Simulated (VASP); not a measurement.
# CoSi (P2_13) in VASP: a series of runs

The runs below take CoSi through single point, relaxation of cell and atoms, with PBE+D3(BJ).

Everything below comes from runs of VASP 6.6.1. Logs are shortened: lines on timing, memory, paths and dates and some standing lists are left out, and cuts for length are marked.

**1. The cell of the first run**

Symmetry: P2_13, No. 198, cubic system. The conventional cell has a = 4.381 Å, b = 4.381 Å, c = 4.381 Å, α = 90.00°, β = 90.00°, γ = 90.00°. Within 3.0 Å of Co (site symmetry 3) lie 7 Si at 2.30 to 2.40 Å and 6 Co at 2.70 Å. Si (site symmetry 3) has 7 Co at 2.30 to 2.40 Å and 6 Si at 2.71 Å within 3.0 Å.

**2. Single point, PBE+D3(BJ)**

The input, INCAR:

```
  ALGO = Normal
  EDIFF = 1E-6
  ENCUT = 520
  GGA = PE
  ISIF = 2
  ISMEAR = 0
  IVDW = 12
  LASPH = True
  LCHARG = True
  LELF = True
  LREAL = False
  LVHAR = True
  LWAVE = False
  NBANDS = 36
  NELM = 60
  PREC = Accurate
  SIGMA = 0.1
```

The input, KPOINTS:

```
k-points
0
Gamma
  8 8 8
```

The input, POSCAR:

```
CoSi
1.0
    4.3812163813      0.0000000000      0.0000000000
    0.0000000000      4.3812163813      0.0000000000
    0.0000000000      0.0000000000      4.3812163813
Co Si
4 4
Direct
    0.1460998388      0.1460998388      0.1460998388
    0.3539001612      0.8539001612      0.6460998388
    0.6460998388      0.3539001612      0.8539001612
    0.8539001612      0.6460998388      0.3539001612
    0.8436334749      0.8436334749      0.8436334749
    0.6563665251      0.1563665251      0.3436334749
    0.3436334749      0.6563665251      0.1563665251
    0.1563665251      0.3436334749      0.6563665251
```

Potentials or basis: VASP PAW PBE potentials, release 64 (Co, Si).

Run with:

```sh
$ cat potpaw_PBE.64/Co/POTCAR potpaw_PBE.64/Si/POTCAR > POTCAR
$ mpirun -np 1 vasp_std > vasp.out
```

OUTCAR:

```text
EDIFF = 1E-6
   ENCUT = 520
   GGA = PE
   ISIF = 2
   ISMEAR = 0
   IVDW = 12
   LASPH = True
   LREAL = False
   NELM = 60
   PREC = Accurate
 IVDW          = 12

 ion  position               nearest neighbor table
   1  0.146  0.146  0.146-   5 2.30   6 2.31   7 2.31   8 2.31   7 2.40   8 2.40   6 2.40   3 2.70
                             4 2.70   2 2.70   2 2.70   4 2.70   3 2.70
   2  0.354  0.854  0.646-   6 2.30   5 2.31   7 2.31   8 2.31   7 2.40   8 2.40   5 2.40   1 2.70
                             1 2.70   3 2.70   3 2.70   4 2.70   4 2.70
   3  0.646  0.354  0.854-   7 2.30   6 2.31   5 2.31   8 2.31   8 2.40   6 2.40   5 2.40   1 2.70
                             4 2.70   2 2.70   2 2.70   4 2.70   1 2.70
   4  0.854  0.646  0.354-   8 2.30   6 2.31   7 2.31   5 2.31   6 2.40   5 2.40   7 2.40   1 2.70
                             3 2.70   2 2.70   1 2.70   2 2.70   3 2.70
   5  0.844  0.844  0.844-   1 2.30   2 2.31   3 2.31   4 2.31   3 2.40   4 2.40   2 2.40   6 2.71
                             7 2.71   8 2.71   6 2.71   8 2.71   7 2.71
   6  0.656  0.156  0.344-   2 2.30   1 2.31   3 2.31   4 2.31   3 2.40   4 2.40   1 2.40   8 2.71
                             5 2.71   5 2.71   7 2.71   7 2.71   8 2.71
   7  0.344  0.656  0.156-   3 2.30   2 2.31   1 2.31   4 2.31   4 2.40   2 2.40   1 2.40   8 2.71
                             5 2.71   8 2.71   6 2.71   6 2.71   5 2.71
   8  0.156  0.344  0.656-   4 2.30   2 2.31   3 2.31   1 2.31   2 2.40   1 2.40   3 2.40   7 2.71
                             5 2.71   7 2.71   5 2.71   6 2.71   6 2.71

  LATTYP: Found a simple cubic cell.
 ALAT       =     4.3812163813

  Lattice vectors:

 A1 = (   4.3812163813,   0.0000000000,   0.0000000000)
 A2 = (   0.0000000000,   4.3812163813,   0.0000000000)
 A3 = (   0.0000000000,   0.0000000000,   4.3812163813)

Analysis of symmetry for initial positions (statically):
=====================================================================
 Subroutine PRICEL returns:
 Original cell was already a primitive cell.

 Routine SETGRP: Setting up the symmetry group for a
 simple cubic supercell.

 Subroutine GETGRP returns: Found 12 space group operations
 (whereof  3 operations were pure point group operations)
 out of a pool of 48 trial point group operations.

The static configuration has the point symmetry C_3 .
 The point group associated with its full space group is T   .

Analysis of symmetry for dynamics (positions and initial velocities):
=====================================================================
 Subroutine PRICEL returns:
 Original cell was already a primitive cell.

 Routine SETGRP: Setting up the symmetry group for a
 simple cubic supercell.

 Subroutine GETGRP returns: Found 12 space group operations
 (whereof  3 operations were pure point group operations)
 out of a pool of 48 trial point group operations.

[... 127 lines left out ...]
   EFERMI =   0.00;   METHOD = LEGACY
   ISMEAR =     0;   SIGMA  =   0.10  broadening in eV -4-tet -1-fermi 0-gaus
   EFERMI_NEDOS =   21; number of points for ismear=-14 and -15
   IALGO  =     38    algorithm
   IMIX   =      4    mixing-type and parameters
     AMIX     =   0.40;   BMIX     =  1.00
     AMIX_MAG =   1.60;   BMIX_MAG =  1.00
  volume/ion in A,a.u.               =      10.51        70.94
  Fermi-wavevector in a.u.,A,eV,Ry     =   1.394701  2.635604 26.465945  1.945192
  Thomas-Fermi vector in A             =   2.518225
   LORBIT       =      0    0 simple, 1 ext, 2 COOP (PROOUT), +10 PAW based schemes
   GGA     = PE    functional components
   LHFCALC =     F    Hartree Fock is set to
   AEXX    =    0.0000 exact exchange contribution
   IVDW    =    12    specifies the selected vdW correction
   LEPSILON=     F    determine dielectric tensor
   LRPA    =     F    only Hartree local field effects (RPA)
 non-spin polarized calculation
 Gauss-broadening in eV      SIGMA  =   0.10
  energy-cutoff  :      520.00
  volume of cell :       84.10
 maximum number of plane-waves:      2301
 NGX is ok and might be reduce to    36
   NGX = 17   NGY = 17   NGZ = 17

 number of electron      51.9999986 magnetization

 Free energy of the ion-electron system (eV)
  ---------------------------------------------------
  ext. energy  EPLUGINS =         0.00000000
  ---------------------------------------------------
  free energy    TOTEN  =       -54.68369838 eV

  energy without entropy =      -54.67739534  energy(sigma->0) =      -54.68054686

 E-fermi :  12.6460     XC(G=0): -13.0392

 val. band max:       12.6307599767   @ k =   0.5000   0.5000   0.3750
 cond. band min:      12.7748518366   @ k =   0.3750   0.3750   0.3750
 fundamental gap:      0.1440918598
 Fermi energy:        12.6460130169

 k-point     1 :       0.0000    0.0000    0.0000
  band No.  band energies     occupation
      1      -1.3247      2.00000
      2       4.2898      2.00000
      3       4.2898      2.00000
      4       4.2898      2.00000
      5       6.9943      2.00000
      6       6.9943      2.00000
[... 925 lines left out ...]
     35      17.5984      0.00000
     36      18.4806      0.00000

 [... further k-points ...]

------------------------ aborting loop because EDIFF is reached ----------------------------------------

 Edisp (eV)   -4.07557

 E8    (eV) :    -1.7280

  FORCE on cell =-STRESS in cart. coord.  units (eV):
  Direction    XX          YY          ZZ          XY          YZ          ZX
  --------------------------------------------------------------------------------------
  -------------------------------------------------------------------------------------
  Total      -0.05874    -0.05874    -0.05874     0.00000     0.00000     0.00000
  in kB      -1.11917    -1.11917    -1.11917     0.00000     0.00000     0.00000
  external pressure =       -1.12 kB  Pullay stress =        0.00 kB

 VOLUME and BASIS-vectors are now :
 -----------------------------------------------------------------------------
  energy-cutoff  :      520.00
  volume of cell :       84.10
      direct lattice vectors                 reciprocal lattice vectors
     4.381216381  0.000000000  0.000000000     0.228247115  0.000000000  0.000000000
     0.000000000  4.381216381  0.000000000     0.000000000  0.228247115  0.000000000
     0.000000000  0.000000000  4.381216381     0.000000000  0.000000000  0.228247115

 POSITION                                       TOTAL-FORCE (eV/Angst)
 -----------------------------------------------------------------------------------
      0.64010      0.64010      0.64010         0.001148      0.001148      0.001148
      1.55051      3.74112      2.83070        -0.001148     -0.001148      0.001148
      2.83070      1.55051      3.74112         0.001148     -0.001148     -0.001148
      3.74112      2.83070      1.55051        -0.001148      0.001148     -0.001148
      3.69614      3.69614      3.69614         0.000928      0.000928      0.000928
      2.87568      0.68508      1.50553        -0.000928     -0.000928      0.000928
      1.50553      2.87568      0.68508         0.000928     -0.000928     -0.000928
      0.68508      1.50553      2.87568        -0.000928      0.000928     -0.000928
 -----------------------------------------------------------------------------------
    total drift:                                0.000000      0.000000      0.000000

  FREE ENERGIE OF THE ION-ELECTRON SYSTEM (eV)
  ---------------------------------------------------
  free  energy   TOTEN  =       -58.7592720912 eV

  energy  without entropy=      -58.7529690557  energy(sigma->0) =      -58.75612057
```

It took 65 s on 1 thread of Intel Xeon Platinum 8559C (Emerald Rapids), shared host; peak memory 0.27 GiB.

What came out:

```yaml
Free_energy: -58.7593 eV
Pressure: -0.1 GPa
Band_gap_on_the_k_mesh: zero (bands 26 and 27 overlap by 0.22 eV)
Dispersion_energy_per_atom: -0.509 eV
```

Caveat: the run has no spin polarisation. Spin polarisation is off, so any magnetic state and its effect on volume and gap are missing.

**3. Relaxation of cell and atoms, PBE+D3(BJ)**

This run uses another cell than the first one, of 10.87 Å³/atom.

The input, INCAR:

```
SYSTEM = CoSi
  PREC = Accurate
  ENCUT = 600
  EDIFF = 1E-6
  ISMEAR = 0
  SIGMA = 0.1
  LREAL = .False.
  LASPH = .True.
  NELM = 80
  ALGO = Normal
  ISIF = 3
  LWAVE = .False.
  LCHARG = .False.
  GGA = PE
  IVDW = 12
  IBRION = 2
  NSW = 70
  EDIFFG = -0.005
```

The input, KPOINTS:

```
Automatic mesh
0
Gamma
  8 8 8
  0 0 0
```

The input, POSCAR:

```
CoSi
1.0
    4.4308490772      0.0000000000      0.0000000000
    0.0000000000      4.4308490772      0.0000000000
    0.0000000000      0.0000000000      4.4308490772
Co Si
4 4
Direct
    0.1450189122      0.1450189122      0.1450189122
    0.3549810878      0.8549810878      0.6450189122
    0.6450189122      0.3549810878      0.8549810878
    0.8549810878      0.6450189122      0.3549810878
    0.8431597104      0.8431597104      0.8431597104
    0.6568402896      0.1568402896      0.3431597104
    0.3431597104      0.6568402896      0.1568402896
    0.1568402896      0.3431597104      0.6568402896
```

Potentials or basis: VASP PAW PBE potentials, release 64 (Co, Si).

Run with:

```sh
$ cat potpaw_PBE.64/Co/POTCAR potpaw_PBE.64/Si/POTCAR > POTCAR
$ mpirun -np 1 vasp_std > vasp.out
```

OUTCAR:

```text
SYSTEM = CoSi
   PREC = Accurate
   ENCUT = 600
   EDIFF = 1E-6
   ISMEAR = 0
   LREAL = .False.
   LASPH = .True.
   NELM = 80
   ISIF = 3
   GGA = PE
   IVDW = 12
   IBRION = 2
   NSW = 70
   EDIFFG = -0.005
 IVDW          = 12

 ion  position               nearest neighbor table
   1  0.145  0.145  0.145-   5 2.32   6 2.34   7 2.34   8 2.34   7 2.43   8 2.43   6 2.43   2 2.72
                             2 2.72   4 2.72   3 2.72   4 2.72   3 2.72
   2  0.355  0.855  0.645-   6 2.32   5 2.34   7 2.34   8 2.34   7 2.43   8 2.43   5 2.43   1 2.72
                             1 2.72   3 2.72   4 2.72   4 2.72   3 2.72
   3  0.645  0.355  0.855-   7 2.32   6 2.34   5 2.34   8 2.34   8 2.43   6 2.43   5 2.43   4 2.72
                             4 2.72   1 2.72   2 2.72   2 2.72   1 2.72
   4  0.855  0.645  0.355-   8 2.32   6 2.34   7 2.34   5 2.34   6 2.43   5 2.43   7 2.43   3 2.72
                             3 2.72   1 2.72   1 2.72   2 2.72   2 2.72
   5  0.843  0.843  0.843-   1 2.32   2 2.34   3 2.34   4 2.34   3 2.43   4 2.43   2 2.43   6 2.74
                             7 2.74   8 2.74   6 2.74   8 2.74   7 2.74
   6  0.657  0.157  0.343-   2 2.32   1 2.34   3 2.34   4 2.34   3 2.43   4 2.43   1 2.43   8 2.74
                             5 2.74   5 2.74   7 2.74   7 2.74   8 2.74
[... 527 lines left out ...]
 Free energy of the ion-electron system (eV)
  ---------------------------------------------------
  ext. energy  EPLUGINS =         0.00000000
  ---------------------------------------------------
  free energy    TOTEN  =       -54.68284737 eV

  energy without entropy =      -54.67655121  energy(sigma->0) =      -54.67969929

 E-fermi :  12.6504     XC(G=0): -13.0407

 val. band max:       12.6353272136   @ k =   0.5000   0.5000   0.3750
 cond. band min:      12.7794609641   @ k =   0.3750   0.3750   0.3750
 fundamental gap:      0.1441337505
 Fermi energy:        12.6504492104

 k-point     1 :       0.0000    0.0000    0.0000
  band No.  band energies     occupation
      1      -1.3226      2.00000
      2       4.2930      2.00000
      3       4.2930      2.00000
      4       4.2930      2.00000
      5       6.9979      2.00000
      6       6.9979      2.00000
[... 805 lines left out ...]
     30      14.7291      0.00000
     31      15.6151      0.00000

 [... further k-points ...]

------------------------ aborting loop because EDIFF is reached ----------------------------------------

 Edisp (eV)   -4.07690

 E8    (eV) :    -1.7286
[... 31 lines left out ...]
  FREE ENERGIE OF THE ION-ELECTRON SYSTEM (eV)
  ---------------------------------------------------
  free  energy   TOTEN  =       -58.7597452653 eV

  energy  without entropy=      -58.7534491068  energy(sigma->0) =      -58.75659719

 reached required accuracy - stopping structural energy minimisation
```

OSZICAR:

```text
N       E                     dE             d eps       ncg     rms          rms(c)
DAV:   1     0.376160106782E+03    0.37616E+03   -0.24793E+04  2790   0.215E+03
DAV:   2    -0.256551407412E+02   -0.40182E+03   -0.39225E+03  2790   0.430E+02
DAV:   3    -0.588126730267E+02   -0.33158E+02   -0.32122E+02  3209   0.146E+02
[... 69 lines left out ...]
DAV:   1    -0.546832562099E+02   -0.40673E-02   -0.17286E-02  3221   0.121E+00    0.182E-01
DAV:   2    -0.546834725437E+02   -0.21633E-03   -0.95847E-03  4061   0.122E+00    0.178E-01
DAV:   3    -0.546828671216E+02    0.60542E-03   -0.39690E-03  3944   0.786E-01    0.407E-02
DAV:   4    -0.546828474540E+02    0.19668E-04   -0.11000E-04  3586   0.964E-02    0.857E-03
DAV:   5    -0.546828473682E+02    0.85785E-07   -0.34236E-06  2604   0.151E-02
   8 F= -.58759745E+02 E0= -.58756597E+02  d E =-.563943E-04
```

It took 5 min on 1 thread of Intel Xeon Platinum 8559C (Emerald Rapids), shared host; peak memory 0.29 GiB.

What came out:

```
Free energy                           : -58.7597 eV
Relaxed volume                        : 10.51 Å³/atom
Relaxed cell                          : a = 4.381 Å, b = 4.381 Å, c = 4.381 Å, α = 90.00°, β = 90.00°, γ = 90.00°
Space group after relaxing (to 0.1 Å) : P2_13 (No. 198)
Energy gained by relaxing             : 9.2 meV/atom
Ionic steps                           : 8
Pressure after relaxing               : -0.1 GPa
Largest force after relaxing          : 0.005 eV/Å
Band gap on the k mesh                : zero (bands 26 and 27 overlap by 0.22 eV)
Dispersion energy per atom            : -0.510 eV
```

Forces on the atoms (eV/Å):
```
Co   0.002  0.002  0.002
Co  -0.002 -0.002  0.002
Co   0.002 -0.002 -0.002
Co  -0.002  0.002 -0.002
Si  -0.003 -0.003 -0.003
Si   0.003  0.003 -0.003
Si  -0.003  0.003  0.003
Si   0.003 -0.003  0.003
```

Step by step:
```
step  energy change (eV)  largest force (eV/Å)  pressure (GPa)  volume (Å³)
   1              0.0000                0.0048           -7.67        86.99
   2              0.0490                0.1862           11.47        80.60
   3             -0.0716                0.0755           -0.07        84.12
   4             -0.0716                0.0771            0.08        84.07
   5             -0.0727                0.0490            0.13        84.04
   6             -0.0731                0.0283            0.16        83.99
   7             -0.0732                0.0165            0.08        84.00
   8             -0.0732                0.0048           -0.06        84.07
```

Final structure:
```yaml
crystal:
  lattice:
    - [4.38076, 0.00000, 0.00000]
    - [0.00000, 4.38076, 0.00000]
    - [0.00000, 0.00000, 4.38076]
  atoms:
    - { symbol: Co, position: [0.14611, 0.14611, 0.14611] }
    - { symbol: Co, position: [0.35389, 0.85389, 0.64611] }
    - { symbol: Co, position: [0.64611, 0.35389, 0.85389] }
    - { symbol: Co, position: [0.85389, 0.64611, 0.35389] }
    - { symbol: Si, position: [0.84369, 0.84369, 0.84369] }
    - { symbol: Si, position: [0.65631, 0.15631, 0.34369] }
    - { symbol: Si, position: [0.34369, 0.65631, 0.15631] }
    - { symbol: Si, position: [0.15631, 0.34369, 0.65631] }
```

Levels at points of the mesh, in eV from the Fermi level:
```csv
k point,band 22,band 23,band 24,band 25,band 26,band 27,band 28,band 29,band 30,band 31
"(0.00, 0.00, 0.00)",-0.97,-0.83,-0.83,-0.02,-0.02,-0.02,2.64,2.64,2.64,2.99
"(0.50, 0.00, 0.00)",-1.10,-0.69,-0.69,-0.52,-0.52,1.03,1.03,1.59,1.59,4.39
"(0.50, 0.50, 0.00)",-1.56,-1.06,-1.06,-0.05,-0.05,0.61,0.61,2.12,2.12,2.61
"(0.50, 0.50, 0.50)",-1.30,-1.30,-1.30,-0.24,-0.24,-0.24,-0.24,5.63,5.63,5.63
```

Caveat: the run has no spin polarisation.
